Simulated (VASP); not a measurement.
# InF3 (R-3c) in VASP: notebook, part 2 of 2

VASP 6.6.1. The steps go on from the part before.

## Step 3: Single point, LDA (14.00 Å³/atom)

This run uses another cell than the first one, of 14.00 Å³/atom.

Contents of INCAR:

```
SYSTEM = InF3
PREC     = Accurate       ! precision mode
ENCUT    = 520            ! plane-wave cutoff, eV
EDIFF    = 1E-6           ! SCF threshold, eV
ISMEAR   = 0              ! smearing method
SIGMA    = 0.02           ! smearing width, eV
LREAL    = .FALSE.        ! projectors in reciprocal space
LASPH    = .TRUE.         ! aspherical terms in the spheres
NELM     = 100            ! most SCF steps
ALGO     = Normal         ! electronic algorithm
ISIF     = 2              ! what is computed and relaxed
LWAVE    = .FALSE.        ! write WAVECAR
LCHARG   = .TRUE.         ! write CHGCAR
GGA      = CA             ! functional
LELF     = .TRUE.         ! ELF
LVHAR    = .TRUE.       
NBANDS   = 44             ! bands
```

Contents of KPOINTS:

```
regular mesh
0
G
  6 6 6
  0 0 0
```

Contents of POSCAR:

```
InF3
1.0
    2.5835644326      1.4916216207      4.8437474886
   -2.5835644326      1.4916216207      4.8437474886
    0.0000000000     -2.9832432412      4.8437474887
In F
2 6
Direct
    0.0000000000      0.0000000000      0.0000000000
    0.5000000000      0.5000000000      0.5000000000
    0.8939461780      0.6060538220      0.2500000000
    0.2500000000      0.8939461780      0.6060538220
    0.6060538220      0.2500000000      0.8939461780
    0.1060538220      0.3939461780      0.7500000000
    0.7500000000      0.1060538220      0.3939461780
    0.3939461780      0.7500000000      0.1060538220
```

Potentials or basis: VASP PAW LDA potentials, release 64 (In_d, F).

Started as:

```sh
$ cat potpaw_LDA.64/In_d/POTCAR potpaw_LDA.64/F/POTCAR > POTCAR
$ mpirun -np 1 vasp_std > vasp.out
```

OUTCAR:

```text
SYSTEM = InF3
   PREC = Accurate
   ENCUT = 520
   EDIFF = 1E-6
   ISMEAR = 0
   LREAL = .FALSE.
   LASPH = .TRUE.
   NELM = 100
   ISIF = 2
   GGA = CA

 ion  position               nearest neighbor table
   1  0.000  0.000  0.000-   3 2.06   6 2.06   5 2.06   8 2.06   7 2.06   4 2.06   2 3.84   2 3.84
                             2 3.84   2 3.84   2 3.84   2 3.84
   2  0.500  0.500  0.500-   3 2.06   6 2.06   4 2.06   7 2.06   5 2.06   8 2.06   1 3.84   1 3.84
                             1 3.84   1 3.84   1 3.84   1 3.84
   3  0.894  0.606  0.250-   1 2.06   2 2.06
   4  0.250  0.894  0.606-   2 2.06   1 2.06
   5  0.606  0.250  0.894-   1 2.06   2 2.06
   6  0.106  0.394  0.750-   1 2.06   2 2.06
   7  0.750  0.106  0.394-   2 2.06   1 2.06
   8  0.394  0.750  0.106-   1 2.06   2 2.06

  LATTYP: Found a trigonal (rhomboedric) cell.
 ALAT       =     5.6887283263
 COS(alpha) =     0.5874864657

  Lattice vectors:

 A1 = (   2.5835644326,   1.4916216207,   4.8437474886)
 A2 = (  -2.5835644326,   1.4916216207,   4.8437474886)
 A3 = (   0.0000000000,  -2.9832432412,   4.8437474887)

Analysis of symmetry for initial positions (statically):
=====================================================================
 Subroutine PRICEL returns:
 Original cell was already a primitive cell.

 Routine SETGRP: Setting up the symmetry group for a
 trigonal (rhombohedral) supercell.

 Subroutine GETGRP returns: Found 12 space group operations
 (whereof  6 operations were pure point group operations)
 out of a pool of 12 trial point group operations.

The static configuration has the point symmetry S_6 .
 The point group associated with its full space group is D_3d.

Analysis of symmetry for dynamics (positions and initial velocities):
=====================================================================
 Subroutine PRICEL returns:
 Original cell was already a primitive cell.

 Routine SETGRP: Setting up the symmetry group for a
 trigonal (rhombohedral) supercell.

 Subroutine GETGRP returns: Found 12 space group operations
 (whereof  6 operations were pure point group operations)
 out of a pool of 12 trial point group operations.

The dynamic configuration has the point symmetry S_6 .
 The point group associated with its full space group is D_3d.

 Subroutine INISYM returns: Found 12 space group operations
 (whereof  6 operations are pure point group operations),
 and found     1 'primitive' translations

----------------------------------------------------------------------------------------

                                     Primitive cell

  volume of cell :     111.9981

  direct lattice vectors                    reciprocal lattice vectors
     2.583564433  1.491621621  4.843747489     0.193531074  0.111735218  0.068817240
    -2.583564433  1.491621621  4.843747489    -0.193531074  0.111735218  0.068817240
     0.000000000 -2.983243241  4.843747489     0.000000000 -0.223470436  0.068817240

  length of vectors
     5.688728326  5.688728326  5.688728326     0.233826534  0.233826534  0.233826534

  position of ions in fractional coordinates (direct lattice)
     0.000000000  0.000000000  0.000000000
     0.500000000  0.500000000  0.500000000
     0.893946178  0.606053822  0.250000000
     0.250000000  0.893946178  0.606053822
     0.606053822  0.250000000  0.893946178
[... 42 lines left out ...]
            Coordinates               Weight
  0.000000  0.000000  0.000000      1.000000
  0.166667 -0.000000  0.000000      6.000000
  0.333333  0.000000 -0.000000      6.000000
  0.500000  0.000000 -0.000000      3.000000
  0.166667  0.166667  0.000000      6.000000
  0.333333  0.166667  0.000000     12.000000
[... 16 lines left out ...]
  0.500000  0.500000  0.166667      6.000000
 -0.333333  0.500000  0.166667     12.000000
 [... further k-points ...]
   k-points           NKPTS =     32   k-points in BZ     NKDIM =     32   number of bands    NBANDS=     44
   number of dos      NEDOS =    301   number of ions     NIONS =      8
   total plane-waves  NPLWV =  74088
   dimension x,y,z NGX =    42 NGY =   42 NGZ =   42
   dimension x,y,z NGXF=    84 NGYF=   84 NGZF=   84
   ions per type =               2   6
   NGX,Y,Z   is equivalent  to a cutoff of  12.27, 12.27, 12.27 a.u.
   NGXF,Y,Z  is equivalent  to a cutoff of  24.55, 24.55, 24.55 a.u.
 SYSTEM =  InF3
   PREC   = accura    normal or accurate (medium, high low for compatibility)
   ISTART =      0    job   : 0-new  1-cont  2-samecut
   ICHARG =      2    charge: 1-file 2-atom 10-const
   ISPIN  =      1    spin polarized calculation?
   LNONCOLLINEAR =      F non collinear calculations
   LSORBIT =      F    spin-orbit coupling
   LASPH  =      T    aspherical Exc in radial PAW
   ENCUT  =  520.0 eV  38.22 Ry    6.18 a.u.  10.58 10.58 10.58*2*pi/ulx,y,z
   NELM   =    100;   NELMIN=  2; NELMDL= -5     # of ELM steps
   EDIFF  = 0.1E-05   stopping-criterion for ELM
   LREAL  =      F    real-space projection
   EDIFFG = 0.1E-04   stopping-criterion for IOM
   NSW    =      0    number of steps for IOM
   IBRION =     -1    ionic relax: 0-MD 1-quasi-New 2-CG
   NFREE  =      0    steps in history (QN), initial steepest desc. (CG)
   ISIF   =      2    stress and relaxation
   ISYM   =      2    0-nonsym 1-usesym 2-fastsym
   POTIM  = 0.5000    time-step for ionic-motion
   TEBEG  =    0.0;   TEEND  =   0.0 temperature during run
   PSTRESS=    0.0 pullay stress
   NELECT =      68.0000    total number of electrons
   NUPDOWN=      -1.0000    fix difference up-down
   EMIN   =  10.00;   EMAX   =-10.00  energy-range for DOS
   EFERMI =   0.00;   METHOD = LEGACY
   ISMEAR =     0;   SIGMA  =   0.02  broadening in eV -4-tet -1-fermi 0-gaus
   EFERMI_NEDOS =   21; number of points for ismear=-14 and -15
   IALGO  =     38    algorithm
   IMIX   =      4    mixing-type and parameters
     AMIX     =   0.40;   BMIX     =  1.00
     AMIX_MAG =   1.60;   BMIX_MAG =  1.00
  volume/ion in A,a.u.               =      14.00        94.48
  Fermi-wavevector in a.u.,A,eV,Ry     =   1.386248  2.619629 26.146087  1.921683
  Thomas-Fermi vector in A             =   2.510582
   LORBIT       =      0    0 simple, 1 ext, 2 COOP (PROOUT), +10 PAW based schemes
   GGA     = CA    functional components
   LHFCALC =     F    Hartree Fock is set to
   AEXX    =    0.0000 exact exchange contribution
   IVDW    =     0    specifies the selected vdW correction
   LEPSILON=     F    determine dielectric tensor
   LRPA    =     F    only Hartree local field effects (RPA)
 non-spin polarized calculation
 Gauss-broadening in eV      SIGMA  =   0.02
  energy-cutoff  :      520.00
  volume of cell :      112.00
 maximum number of plane-waves:      3039
   NGX = 21   NGY = 21   NGZ = 21

 number of electron      68.0000011 magnetization

 Free energy of the ion-electron system (eV)
  ---------------------------------------------------
  ext. energy  EPLUGINS =         0.00000000
  ---------------------------------------------------
  free energy    TOTEN  =       -40.33427781 eV

  energy without entropy =      -40.33427781  energy(sigma->0) =      -40.33427781

 E-fermi :  -0.9034     XC(G=0): -10.1875

 val. band max:       -1.0694771478   @ k =   0.5000   0.5000  -0.0000
 cond. band min:       3.1652705680   @ k =   0.0000   0.0000   0.0000
 fundamental gap:      4.2347477158
 Fermi energy:        -0.9033705964

 k-point     1 :       0.0000    0.0000    0.0000
  band No.  band energies     occupation
      1     -21.1764      2.00000
      2     -20.6806      2.00000
      3     -20.6806      2.00000
      4     -20.5334      2.00000
      5     -20.4318      2.00000
      6     -20.4318      2.00000
[... 1117 lines left out ...]
     43      13.4500      0.00000
     44      13.9262      0.00000

 [... further k-points ...]
[... 5 lines left out ...]
  --------------------------------------------------------------------------------------
  -------------------------------------------------------------------------------------
  Total       -0.0290558     -0.0290558     -0.0348845      0.0000000      0.0000000      0.0000000
  in kB       -0.4156548     -0.4156548     -0.4990369      0.0000000      0.0000000      0.0000000
  external PRESSURE =      -0.4434488 kB  Pullay stress =       0.0000000 kB

 VOLUME and BASIS-vectors are now :
 -----------------------------------------------------------------------------
  energy-cutoff  :      520.00
  volume of cell :      112.00
      direct lattice vectors                 reciprocal lattice vectors
     2.583564433  1.491621621  4.843747489     0.193531074  0.111735218  0.068817240
    -2.583564433  1.491621621  4.843747489    -0.193531074  0.111735218  0.068817240
     0.000000000 -2.983243241  4.843747489     0.000000000 -0.223470436  0.068817240

 POSITION                                       TOTAL-FORCE (eV/Angst)
 -----------------------------------------------------------------------------------
      0.00000      0.00000      0.00000         0.000000      0.000000     -0.000000
      0.00000      0.00000      7.26562         0.000000      0.000000     -0.000000
      0.74379      1.49162      8.47656         0.047452      0.000000     -0.000000
     -1.66368     -0.10167      8.47656        -0.023726      0.041094     -0.000000
      0.91989     -1.38995      8.47656        -0.023726     -0.041094      0.000000
     -0.74379     -1.49162      6.05468        -0.047452      0.000000      0.000000
      1.66368      0.10167      6.05468         0.023726     -0.041094      0.000000
     -0.91989      1.38995      6.05468         0.023726      0.041094     -0.000000
 -----------------------------------------------------------------------------------
    total drift:                                0.000000      0.000000      0.000000

  FREE ENERGIE OF THE ION-ELECTRON SYSTEM (eV)
  ---------------------------------------------------
  free  energy   TOTEN  =       -40.3342778148 eV

  energy  without entropy=      -40.3342778148  energy(sigma->0) =      -40.33427781
```

It took 3.1 min on 1 thread of Intel Xeon 8481C, shared host; peak memory 0.28 GiB.

Results:

```yaml
Free_energy: -40.3343 eV
Pressure: 0.0 GPa
Largest_force: 0.047 eV/Å
Band_gap_on_the_k_mesh: 4.23 eV (least direct gap 4.27 eV)
```

Forces in eV/Å, atoms in the order of the input:
```
In   0.000  0.000  0.000
In   0.000  0.000  0.000
F    0.047  0.000  0.000
F   -0.024  0.041  0.000
F   -0.024 -0.041  0.000
F   -0.047  0.000  0.000
F    0.024 -0.041  0.000
F    0.024  0.041  0.000
```

Caveat: spin-orbit coupling is left out, which moves the levels of the heavy elements. A k mesh can miss the band edges.

## Step 4: Single point, LDA (14.41 Å³/atom)

This run uses another cell than the first one, of 14.41 Å³/atom.

INCAR, as its differences from that of step 3:

```diff
@@ -8,3 +8,3 @@
 LASPH    = .TRUE.         ! aspherical terms in the spheres
-NELM     = 100            ! most SCF steps
+NELM     = 80             ! most SCF steps
 ALGO     = Normal         ! electronic algorithm
@@ -12,6 +12,4 @@
 LWAVE    = .FALSE.        ! write WAVECAR
-LCHARG   = .TRUE.         ! write CHGCAR
+LCHARG   = .FALSE.        ! write CHGCAR
 GGA      = CA             ! functional
-LELF     = .TRUE.         ! ELF
-LVHAR    = .TRUE.       
 NBANDS   = 44             ! bands
```

KPOINTS is that of step 3.

Contents of POSCAR:

```
InF3
1.0
    2.6273281341      1.5168886055      4.8201449303
   -2.6273281341      1.5168886055      4.8201449303
    0.0000000000     -3.0337772108      4.8201449303
In F
2 6
Direct
    0.0000000000      0.0000000000      0.0000000000
    0.5000000000      0.5000000000      0.5000000000
    0.8835941767      0.6164058233      0.2500000000
    0.2500000000      0.8835941767      0.6164058233
    0.6164058233      0.2500000000      0.8835941767
    0.1164058233      0.3835941767      0.7500000000
    0.7500000000      0.1164058233      0.3835941767
    0.3835941767      0.7500000000      0.1164058233
```

Started as:

```sh
$ cat potpaw_LDA.64/In_d/POTCAR potpaw_LDA.64/F/POTCAR > POTCAR
$ mpirun -np 1 vasp_std > vasp.out
```

It took 3.1 min on 1 thread of Intel Xeon 8481C, shared host; peak memory 0.28 GiB.

Results (log left out):

```yaml
Free_energy: -40.3223 eV
Pressure: -0.4 GPa
Largest_force: 0.046 eV/Å
Band_gap_on_the_k_mesh: 4.22 eV (least direct gap 4.28 eV)
```

Forces in eV/Å, atoms in the order of the input:
```
In   0.000  0.000  0.000
In   0.000  0.000  0.000
F    0.046  0.000  0.000
F   -0.023  0.040  0.000
F   -0.023 -0.040  0.000
F   -0.046  0.000  0.000
F    0.023 -0.040  0.000
F    0.023  0.040  0.000
```

Levels at points of the mesh, in eV from the valence-band top:
| k point | band 32 | band 33 | band 34 | band 35 | band 36 | band 37 |
| --- | --- | --- | --- | --- | --- | --- |
| (0.00, 0.00, 0.00) | -0.12 | -0.06 | -0.06 | 4.22 | 9.96 | 10.60 |
| (0.50, 0.00, 0.00) | -0.29 | -0.17 | -0.17 | 6.90 | 6.90 | 11.14 |
| (0.50, 0.50, 0.00) | -0.24 | -0.08 | 0.00 | 6.84 | 8.54 | 9.72 |
| (0.50, 0.50, 0.50) | -0.19 | -0.19 | -0.19 | 6.74 | 6.74 | 11.77 |

Caveat: spin-orbit coupling is left out, which moves the levels of the heavy elements. A k mesh can miss the band edges.

## Step 5: Single point, LDA (14.95 Å³/atom)

This run uses another cell than the first one, of 14.95 Å³/atom.

Contents of INCAR:

```
SYSTEM = InF3
  PREC = Accurate
  ENCUT = 520
  EDIFF = 1E-7
  ISMEAR = 0
  SIGMA = 0.02
  LREAL = .False.
  LASPH = .True.
  NELM = 100
  ALGO = Normal
  ISIF = 2
  LWAVE = .False.
  LCHARG = .True.
  GGA = CA
  LELF = .True.
  LVHAR = .True.
  NBANDS = 44
```

Contents of KPOINTS:

```
regular mesh
0
Gamma
  6 6 6
  0 0 0
```

Contents of POSCAR:

```
InF3
1.0
    2.6881014937      1.5519761211      4.7784189593
   -2.6881014937      1.5519761211      4.7784189593
    0.0000000000     -3.1039522419      4.7784189594
In F
2 6
Direct
    0.0000000000      0.0000000000      0.0000000000
    0.5000000000      0.5000000000      0.5000000000
    0.8691135469      0.6308864531      0.2500000000
    0.2500000000      0.8691135469      0.6308864531
    0.6308864531      0.2500000000      0.8691135469
    0.1308864531      0.3691135469      0.7500000000
    0.7500000000      0.1308864531      0.3691135469
    0.3691135469      0.7500000000      0.1308864531
```

Started as:

```sh
$ cat potpaw_LDA.64/In_d/POTCAR potpaw_LDA.64/F/POTCAR > POTCAR
$ mpirun -np 1 vasp_std > vasp.out
```

It took 3.2 min on 1 thread of Intel Xeon 8481C, shared host; peak memory 0.28 GiB.

It converged, with:

```yaml
Free_energy: -40.2982 eV
Pressure: -0.7 GPa
Largest_force: 0.038 eV/Å
Band_gap_on_the_k_mesh: 4.21 eV (least direct gap 4.28 eV)
```

Forces on the atoms (eV/Å):
```
In   0.000  0.000  0.000
In   0.000  0.000  0.000
F    0.038  0.000  0.000
F   -0.019  0.033  0.000
F   -0.019 -0.033  0.000
F   -0.038  0.000  0.000
F    0.019 -0.033  0.000
F    0.019  0.033  0.000
```

Levels at points of the mesh, in eV from the valence-band top:
| k point | band 30 | band 31 | band 32 | band 33 | band 34 | band 35 | band 36 | band 37 | band 38 | band 39 |
| --- | --- | --- | --- | --- | --- | --- | --- | --- | --- | --- |
| (0.00, 0.00, 0.00) | -0.34 | -0.08 | -0.08 | -0.06 | -0.06 | 4.21 | 10.04 | 10.64 | 11.50 | 11.50 |
| (0.50, 0.00, 0.00) | -0.46 | -0.27 | -0.27 | -0.18 | -0.18 | 6.85 | 6.85 | 11.08 | 11.08 | 12.12 |
| (0.50, 0.50, 0.00) | -0.39 | -0.27 | -0.26 | -0.07 | 0.00 | 6.80 | 8.57 | 9.69 | 10.61 | 10.81 |
| (0.50, 0.50, 0.50) | -0.64 | -0.22 | -0.22 | -0.22 | -0.22 | 6.76 | 6.76 | 11.56 | 11.56 | 12.55 |

Caveat: spin-orbit coupling is left out, which moves the levels of the heavy elements. A k mesh can miss the band edges.

## Step 6: Single point, LDA

Contents of INCAR:

```
SYSTEM = InF3
ALGO = Normal ; EDIFF = 1E-6
ENCUT = 520 ; GGA = CA
ISIF = 2 ; ISMEAR = 0
LASPH = .True. ; LCHARG = .False.
LREAL = .False. ; LWAVE = .False.
NBANDS = 44 ; NELM = 100
PREC = Accurate ; SIGMA = 0.02
```

Contents of KPOINTS:

```
k-points
0
Gamma
  6 6 6
  0 0 0
```

Contents of POSCAR:

```
InF3
1.0
    2.7051500000      1.5618190807      4.7925000000
   -2.7051500000      1.5618190807      4.7925000000
    0.0000000000     -3.1236381614      4.7925000000
In F
2 6
Direct
    0.0000000000      0.0000000000      0.0000000000
    0.5000000000      0.5000000000      0.5000000000
    0.8630000239      0.6369999761      0.2500000000
    0.2500000000      0.8630000239      0.6369999761
    0.6369999761      0.2500000000      0.8630000239
    0.1369999761      0.3630000239      0.7500000000
    0.7500000000      0.1369999761      0.3630000239
    0.3630000239      0.7500000000      0.1369999761
```

Potentials or basis: VASP PAW LDA potentials, release 64 (In_d, F).

Started as:

```sh
$ cat potpaw_LDA.64/In_d/POTCAR potpaw_LDA.64/F/POTCAR > POTCAR
$ mpirun -np 1 vasp_std > vasp.out
```

Wall time 3.4 min (1 thread of Intel Xeon 8481C, shared host); peak memory 0.32 GiB.

Results (log left out):

| Property | Result |
| --- | --- |
| Free energy | -40.2857 eV |
| Pressure | -0.9 GPa |
| Largest force | 0.035 eV/Å |
| Band gap on the k mesh | 4.19 eV (least direct gap 4.25 eV) |

Forces on the atoms (eV/Å):
```
In   0.000  0.000  0.000
In   0.000  0.000  0.000
F    0.035  0.000  0.000
F   -0.018  0.030  0.000
F   -0.018 -0.030  0.000
F   -0.035  0.000  0.000
F    0.018 -0.030  0.000
F    0.018  0.030  0.000
```

Stress tensor (GPa, compression positive):
```
-0.87  0.00  0.00
 0.00 -0.87  0.00
 0.00  0.00 -1.07
```

Levels at points of the mesh, in eV from the valence-band top:
```csv
k point,band 32,band 33,band 34,band 35,band 36,band 37
"(0.00, 0.00, 0.00)",-0.07,-0.06,-0.06,4.19,10.06,10.67
"(0.50, 0.00, 0.00)",-0.26,-0.19,-0.19,6.83,6.83,11.03
"(0.50, 0.50, 0.00)",-0.26,-0.07,0.00,6.78,8.57,9.67
"(0.50, 0.50, 0.50)",-0.22,-0.22,-0.22,6.74,6.74,11.51
```

Caveat: spin-orbit coupling is left out, which moves the levels of the heavy elements. A k mesh can miss the band edges.

## Step 7: Summary

```tsv
task	cell	gap on the mesh (eV)	pressure (GPa)	largest force (eV/Å)
relaxation of the atoms	atoms relaxed from a = 5.721 Å, angles 56.4°, 8 atoms, atomic positions A	4.16	-1.5	-
single point	a = 5.689 Å, angles 54.0°, 8 atoms, atomic positions B	4.23	0.0	0.05
single point	a = 5.695 Å, angles 54.9°, 8 atoms, atomic positions C	4.22	-0.4	0.05
single point	a = 5.698 Å, angles 56.3°, 8 atoms, atomic positions D	4.21	-0.7	0.04
single point	a = 5.721 Å, angles 56.4°, 8 atoms, atomic positions E	4.19	-0.9	0.04
```

Alike in all rows: level LDA; potentials or basis VASP PAW LDA potentials, release 64 (In_d, F); no spin polarisation; k mesh 6 × 6 × 6; cutoff (eV) 520; smearing gaussian 0.02 eV.

Caveats: spin-orbit coupling is left out, which moves the levels of the heavy elements.

Absolute energies hang on the potentials; compare differences alone.
